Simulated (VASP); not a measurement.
The system is LuH2.

```
Lu H
1.0
     4.73000    0.00000    0.00000
     0.00000    4.73000    0.00000
     0.00000    0.00000    3.07450
Lu H
2 4
Direct
  0.00000 0.00000 0.00000
  0.50000 0.50000 0.50000
  0.30500 0.30500 0.00000
  0.19500 0.80500 0.50000
  0.69500 0.69500 0.00000
  0.80500 0.19500 0.50000
```

* Program: VASP 6.6.1
* Task: relaxation of cell and atoms
* Functional: LDA
* Potentials or basis: VASP PAW PBE potentials, release 64 (Lu, H)
* Cutoff: 600 eV
* k mesh: 5 × 5 × 7
* Occupations: gaussian, width 0.1 eV
* Spin: no spin polarisation

At the start: pressure 4.9 GPa; volume 11.46 Å³/atom.

Task: How do energy, volume and symmetry change on relaxing?

Result: Over 11 steps the energy falls by 103.9 meV/atom and the volume is 11.23 Å³/atom (-2.0 %); space group P4_2/mnm (No. 136, to 0.1 Å) before and after.

Step by step:
```
step  energy change (eV)  largest force (eV/Å)  pressure (GPa)  volume (Å³)
   1              0.0000                0.2358            4.95        68.79
   2             -0.2565                0.3220           -0.51        72.29
   3             -0.2762                0.5694           -2.91        74.24
   4             -0.2788                0.5190           -2.62        73.81
   5             -0.3844                0.5293           -1.95        72.58
   6             -0.5020                0.5627           -1.56        70.49
   7             -0.4941                0.6709            0.74        65.97
   8             -0.5388                0.6304           -0.71        68.39
   9             -0.6216                0.0515            0.69        66.79
  10             -0.6216                0.0277            0.80        66.72
  11             -0.6237                0.0076           -0.20        67.40
```

Final structure:
```
CELL_PARAMETERS angstrom
4.34483 0.00000 0.00000
0.00000 4.34483 0.00000
0.00000 0.00000 3.57062
ATOMIC_POSITIONS crystal
Lu 0.00000 0.00000 0.00000
Lu 0.50000 0.50000 0.50000
H 0.32877 0.32877 0.00000
H 0.17123 0.82877 0.50000
H 0.67123 0.67123 0.00000
H 0.82877 0.17123 0.50000
```

Caveat: a cell axis changed by over 15 % at a fixed basis, so the end point is rough; the PAW data sets were made with another functional, which shifts forces and pressure a little.

The LDA cell relaxation behind this (6 atoms in its input) needed 18 min of wall time on one MPI rank of Intel Xeon (Emerald Rapids). Launch command: `mpirun -np 1 vasp_std > vasp.out`. The host was shared with other jobs.
